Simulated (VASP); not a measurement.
# InP (zincblende type) (F-43m) in VASP: single point with PBE

Aim: the single point of InP (zincblende type) with PBE.

Everything below comes from runs of VASP 6.6.1. Logs are shortened: lines on timing, memory, paths and dates and some standing lists are left out, and cuts for length are marked.

### 1 The cell of the first run

The structure is cubic, space group F-43m (No. 216). Conventional cell: a = 5.959 Å, b = 5.959 Å, c = 5.959 Å, α = 90.00°, β = 90.00°, γ = 90.00°. Within 3.4 Å of In (site symmetry -43m) lie 4 P at 2.58 Å. Within 3.4 Å of P (site symmetry -43m) lie 4 In at 2.58 Å.

### 2 Single point, PBE

INCAR

```
SYSTEM = InP
PREC = Accurate
ENCUT = 500
EDIFF = 1E-6
ISMEAR = -1
SIGMA = 0.02
LREAL = .FALSE.
LASPH = .TRUE.
NELM = 120
ALGO = Normal
ISIF = 2
LWAVE = .FALSE.
LCHARG = .FALSE.
GGA = PE
NBANDS = 16
GGA_COMPAT = .FALSE.
```

KPOINTS

```
regular mesh
0
G
  10 10 10
  0 0 0
```

POSCAR

```
InP
1.0
    0.0000000000      2.9797366534      2.9797366534
    2.9797366534      0.0000000000      2.9797366534
    2.9797366534      2.9797366534      0.0000000000
In P
1 1
Direct
    0.0000000000      0.0000000000      0.0000000000
    0.2500000000      0.2500000000      0.2500000000
```

Potentials or basis: VASP PAW PBE potentials, release 64 (In_d, P).

Command:

```bash
$ cat potpaw_PBE.64/In_d/POTCAR potpaw_PBE.64/P/POTCAR > POTCAR
$ mpirun -np 1 vasp_std > vasp.out
```

OUTCAR:

```text
SYSTEM = InP
   PREC = Accurate
   ENCUT = 500
   EDIFF = 1E-6
   ISMEAR = -1
   LREAL = .FALSE.
   LASPH = .TRUE.
   NELM = 120
   ISIF = 2
   GGA = PE

 ion  position               nearest neighbor table
   1  0.000  0.000  0.000-   2 2.58   2 2.58   2 2.58   2 2.58
   2  0.250  0.250  0.250-   1 2.58   1 2.58   1 2.58   1 2.58

  LATTYP: Found a face centered cubic cell.
 ALAT       =     5.9594733068

  Lattice vectors:

 A1 = (   0.0000000000,   2.9797366534,   2.9797366534)
 A2 = (   2.9797366534,   0.0000000000,   2.9797366534)
 A3 = (   2.9797366534,   2.9797366534,   0.0000000000)

Analysis of symmetry for initial positions (statically):
=====================================================================
 Subroutine PRICEL returns:
 Original cell was already a primitive cell.

 Routine SETGRP: Setting up the symmetry group for a
 face centered cubic supercell.

 Subroutine GETGRP returns: Found 24 space group operations
 (whereof 24 operations were pure point group operations)
 out of a pool of 48 trial point group operations.

The static configuration has the point symmetry T_d .

Analysis of symmetry for dynamics (positions and initial velocities):
=====================================================================
 Subroutine PRICEL returns:
 Original cell was already a primitive cell.

 Routine SETGRP: Setting up the symmetry group for a
 face centered cubic supercell.

 Subroutine GETGRP returns: Found 24 space group operations
 (whereof 24 operations were pure point group operations)
 out of a pool of 48 trial point group operations.

The dynamic configuration has the point symmetry T_d .

 Subroutine INISYM returns: Found 24 space group operations
 (whereof 24 operations are pure point group operations),
 and found     1 'primitive' translations

----------------------------------------------------------------------------------------

                                     Primitive cell

  volume of cell :      52.9132

  direct lattice vectors                    reciprocal lattice vectors
     0.000000000  2.979736653  2.979736653    -0.167800064  0.167800064  0.167800064
     2.979736653  0.000000000  2.979736653     0.167800064 -0.167800064  0.167800064
     2.979736653  2.979736653  0.000000000     0.167800064  0.167800064 -0.167800064

  length of vectors
     4.213983988  4.213983988  4.213983988     0.290638236  0.290638236  0.290638236

  position of ions in fractional coordinates (direct lattice)
     0.000000000  0.000000000  0.000000000
     0.250000000  0.250000000  0.250000000

  ion indices of the primitive-cell ions
   primitive index   ion index
                 1           1
                 2           2

----------------------------------------------------------------------------------------

 KPOINTS: regular mesh

Automatic generation of k-mesh.
 Grid dimensions read from file:
 generate k-points for:   10   10   10

 Generating k-lattice:

  Cartesian coordinates                     Fractional coordinates (reciprocal lattice)
    -0.016780006  0.016780006  0.016780006     0.100000000  0.000000000  0.000000000
     0.016780006 -0.016780006  0.016780006     0.000000000  0.100000000  0.000000000
     0.016780006  0.016780006 -0.016780006     0.000000000  0.000000000  0.100000000

  Length of vectors
     0.029063824  0.029063824  0.029063824

  Shift w.r.t. Gamma in fractional coordinates (k-lattice)
     0.000000000  0.000000000  0.000000000

 Subroutine IBZKPT returns following result:
 ===========================================

 Found     47 irreducible k-points:

 Following reciprocal coordinates:
            Coordinates               Weight
  0.000000  0.000000  0.000000      1.000000
  0.100000  0.000000  0.000000      8.000000
  0.200000  0.000000  0.000000      8.000000
  0.300000  0.000000  0.000000      8.000000
  0.400000  0.000000  0.000000      8.000000
  0.500000  0.000000  0.000000      4.000000
[... 16 lines left out ...]
  0.300000  0.300000  0.000000      6.000000
  0.400000  0.300000  0.000000     24.000000
 [... further k-points ...]
   k-points           NKPTS =     47   k-points in BZ     NKDIM =     47   number of bands    NBANDS=     16
   number of dos      NEDOS =    301   number of ions     NIONS =      2
   total plane-waves  NPLWV =  32768
   dimension x,y,z NGX =    32 NGY =   32 NGZ =   32
   dimension x,y,z NGXF=    64 NGYF=   64 NGZF=   64
   ions per type =               1   1
   NGX,Y,Z   is equivalent  to a cutoff of  12.62, 12.62, 12.62 a.u.
   NGXF,Y,Z  is equivalent  to a cutoff of  25.25, 25.25, 25.25 a.u.
 SYSTEM =  InP
   PREC   = accura    normal or accurate (medium, high low for compatibility)
   ISTART =      0    job   : 0-new  1-cont  2-samecut
   ICHARG =      2    charge: 1-file 2-atom 10-const
   ISPIN  =      1    spin polarized calculation?
   LNONCOLLINEAR =      F non collinear calculations
   LSORBIT =      F    spin-orbit coupling
   LASPH  =      T    aspherical Exc in radial PAW
   ENCUT  =  500.0 eV  36.75 Ry    6.06 a.u.   7.68  7.68  7.68*2*pi/ulx,y,z
   NELM   =    120;   NELMIN=  2; NELMDL= -5     # of ELM steps
   EDIFF  = 0.1E-05   stopping-criterion for ELM
   LREAL  =      F    real-space projection
   EDIFFG = 0.1E-04   stopping-criterion for IOM
   NSW    =      0    number of steps for IOM
   IBRION =     -1    ionic relax: 0-MD 1-quasi-New 2-CG
   NFREE  =      0    steps in history (QN), initial steepest desc. (CG)
   ISIF   =      2    stress and relaxation
   ISYM   =      2    0-nonsym 1-usesym 2-fastsym
   POTIM  = 0.5000    time-step for ionic-motion
   TEBEG  =    0.0;   TEEND  =   0.0 temperature during run
   PSTRESS=    0.0 pullay stress
   NELECT =      18.0000    total number of electrons
   NUPDOWN=      -1.0000    fix difference up-down
   EMIN   =  10.00;   EMAX   =-10.00  energy-range for DOS
   EFERMI =   0.00;   METHOD = LEGACY
   ISMEAR =    -1;   SIGMA  =   0.02  broadening in eV -4-tet -1-fermi 0-gaus
   EFERMI_NEDOS =   21; number of points for ismear=-14 and -15
   IALGO  =     38    algorithm
   IMIX   =      4    mixing-type and parameters
     AMIX     =   0.40;   BMIX     =  1.00
     AMIX_MAG =   1.60;   BMIX_MAG =  1.00
  volume/ion in A,a.u.               =      26.46       178.54
  Fermi-wavevector in a.u.,A,eV,Ry     =   1.142820  2.159616 17.769716  1.306037
  Thomas-Fermi vector in A             =   2.279517
   LORBIT       =      0    0 simple, 1 ext, 2 COOP (PROOUT), +10 PAW based schemes
   GGA     = PE    functional components
   LHFCALC =     F    Hartree Fock is set to
   AEXX    =    0.0000 exact exchange contribution
   IVDW    =     0    specifies the selected vdW correction
   LEPSILON=     F    determine dielectric tensor
   LRPA    =     F    only Hartree local field effects (RPA)
 non-spin polarized calculation
  energy-cutoff  :      500.00
  volume of cell :       52.91
 maximum number of plane-waves:      1363
   NGX = 15   NGY = 15   NGZ = 15

 number of electron      18.0000005 magnetization

 Free energy of the ion-electron system (eV)
  ---------------------------------------------------
  ext. energy  EPLUGINS =         0.00000000
  ---------------------------------------------------
  free energy    TOTEN  =        -8.40804896 eV

  energy without entropy =       -8.40804893  energy(sigma->0) =       -8.40804895

 E-fermi :   4.8869     XC(G=0):  -9.0637

 val. band max:        4.6560451432   @ k =   0.0000   0.0000   0.0000
 cond. band min:       5.0954237849   @ k =   0.0000   0.0000   0.0000
 fundamental gap:      0.4393786417
 Fermi energy:         4.8869409611

 k-point     1 :       0.0000    0.0000    0.0000
  band No.  band energies     occupation
      1      -9.4383      2.00000
      2      -9.4383      2.00000
      3      -9.4383      2.00000
      4      -9.3097      2.00000
      5      -9.3097      2.00000
      6      -6.5306      2.00000
[... 8 lines left out ...]
     15      14.0253      0.00000
     16      14.0253      0.00000

 k-point     2 :       0.1000    0.0000    0.0000
  band No.  band energies     occupation
      1      -9.4482      2.00000
      2      -9.4342      2.00000
      3      -9.4342      2.00000
      4      -9.3097      2.00000
      5      -9.3097      2.00000
      6      -6.4247      2.00000
[... 8 lines left out ...]
     15      13.5621      0.00000
     16      13.5621      0.00000

 k-point     3 :       0.2000    0.0000    0.0000
  band No.  band energies     occupation
      1      -9.4734      2.00000
      2      -9.4242      2.00000
      3      -9.4242      2.00000
      4      -9.3087      2.00000
      5      -9.3087      2.00000
      6      -6.1208      2.00000
[... 8 lines left out ...]
     15      13.1599      0.00000
     16      13.9054      0.00000

 k-point     4 :       0.3000    0.0000    0.0000
  band No.  band energies     occupation
      1      -9.5034      2.00000
      2      -9.4138      2.00000
      3      -9.4138      2.00000
      4      -9.3054      2.00000
      5      -9.3054      2.00000
      6      -5.6685      2.00000
[... 8 lines left out ...]
     15      13.4289      0.00000
     16      13.5044      0.00000

 k-point     5 :       0.4000    0.0000    0.0000
  band No.  band energies     occupation
      1      -9.5267      2.00000
      2      -9.4074      2.00000
      3      -9.4074      2.00000
      4      -9.3007      2.00000
      5      -9.3007      2.00000
      6      -5.1941      2.00000
[... 8 lines left out ...]
     15      14.3510      0.00000
     16      14.3510      0.00000

 k-point     6 :       0.5000    0.0000    0.0000
  band No.  band energies     occupation
      1      -9.5355      2.00000
      2      -9.4055      2.00000
      3      -9.4055      2.00000
      4      -9.2983      2.00000
      5      -9.2983      2.00000
      6      -4.9662      2.00000
[... 8 lines left out ...]
     15      15.1767      0.00000
     16      15.1767      0.00000
[... 267 lines left out ...]
 k-point    21 :      -0.3000    0.2000    0.0000
  band No.  band energies     occupation
      1      -9.5320      2.00000
      2      -9.4002      2.00000
      3      -9.3947      2.00000
      4      -9.3091      2.00000
      5      -9.3044      2.00000
      6      -5.0627      2.00000
[... 8 lines left out ...]
     15      14.7217      0.00000
     16      15.9552      0.00000

 k-point    22 :      -0.2000    0.2000    0.0000
  band No.  band energies     occupation
      1      -9.5124      2.00000
      2      -9.4071      2.00000
      3      -9.4055      2.00000
      4      -9.3134      2.00000
      5      -9.3025      2.00000
      6      -5.5144      2.00000
[... 8 lines left out ...]
     15      14.7283      0.00000
     16      15.7366      0.00000

 k-point    23 :       0.3000    0.3000    0.0000
  band No.  band energies     occupation
      1      -9.5460      2.00000
      2      -9.3817      2.00000
      3      -9.3817      2.00000
      4      -9.3352      2.00000
      5      -9.2905      2.00000
      6      -5.3774      2.00000
[... 8 lines left out ...]
     15      14.7832      0.00000
     16      17.2430      0.00000

 k-point    24 :       0.4000    0.3000    0.0000
  band No.  band energies     occupation
      1      -9.5627      2.00000
      2      -9.3740      2.00000
      3      -9.3713      2.00000
      4      -9.3380      2.00000
      5      -9.2874      2.00000
      6      -4.9972      2.00000
[... 8 lines left out ...]
     15      15.1862      0.00000
     16      17.0927      0.00000

 [... further k-points ...]
[... 5 lines left out ...]
  --------------------------------------------------------------------------------------
  -------------------------------------------------------------------------------------
  Total       -0.0158480     -0.0158480     -0.0158480      0.0000000      0.0000000      0.0000000
  in kB       -0.4798664     -0.4798664     -0.4798664      0.0000000      0.0000000      0.0000000
  external PRESSURE =      -0.4798664 kB  Pullay stress =       0.0000000 kB

 VOLUME and BASIS-vectors are now :
 -----------------------------------------------------------------------------
  energy-cutoff  :      500.00
  volume of cell :       52.91
      direct lattice vectors                 reciprocal lattice vectors
     0.000000000  2.979736653  2.979736653    -0.167800064  0.167800064  0.167800064
     2.979736653  0.000000000  2.979736653     0.167800064 -0.167800064  0.167800064
     2.979736653  2.979736653  0.000000000     0.167800064  0.167800064 -0.167800064

 POSITION                                       TOTAL-FORCE (eV/Angst)
 -----------------------------------------------------------------------------------
      0.00000      0.00000      0.00000         0.000000     -0.000000     -0.000000
      1.48987      1.48987      1.48987        -0.000000      0.000000      0.000000
 -----------------------------------------------------------------------------------
    total drift:                               -0.000000     -0.000000     -0.000000

  FREE ENERGIE OF THE ION-ELECTRON SYSTEM (eV)
  ---------------------------------------------------
  free  energy   TOTEN  =        -8.4080489607 eV

  energy  without entropy=       -8.4080489320  energy(sigma->0) =       -8.40804895
```

It took 36 s on 1 thread of Intel Xeon 8481C, shared host; peak memory 0.19 GiB.

What came out:

| Property | Result |
| --- | --- |
| Free energy | -8.4080 eV |
| Pressure | 0.0 GPa |
| Band gap on the k mesh | 0.44 eV |

Levels at points of the mesh, in eV from the valence-band top:
```csv
k point,band 5,band 6,band 7,band 8,band 9,band 10,band 11,band 12,band 13,band 14
"(0.00, 0.00, 0.00)",-13.97,-11.19,0.00,0.00,0.00,0.44,4.09,4.09,4.09,8.35
"(0.50, 0.00, 0.00)",-13.95,-9.62,-5.47,-0.90,-0.90,1.38,4.80,4.80,6.99,9.26
"(0.50, 0.50, 0.00)",-13.94,-9.02,-5.54,-2.16,-2.16,1.85,2.26,8.91,9.26,9.26
```

Caveat: semilocal functionals underestimate gaps, and a narrow one can read as zero; spin-orbit coupling is left out, which moves the levels of the heavy elements.
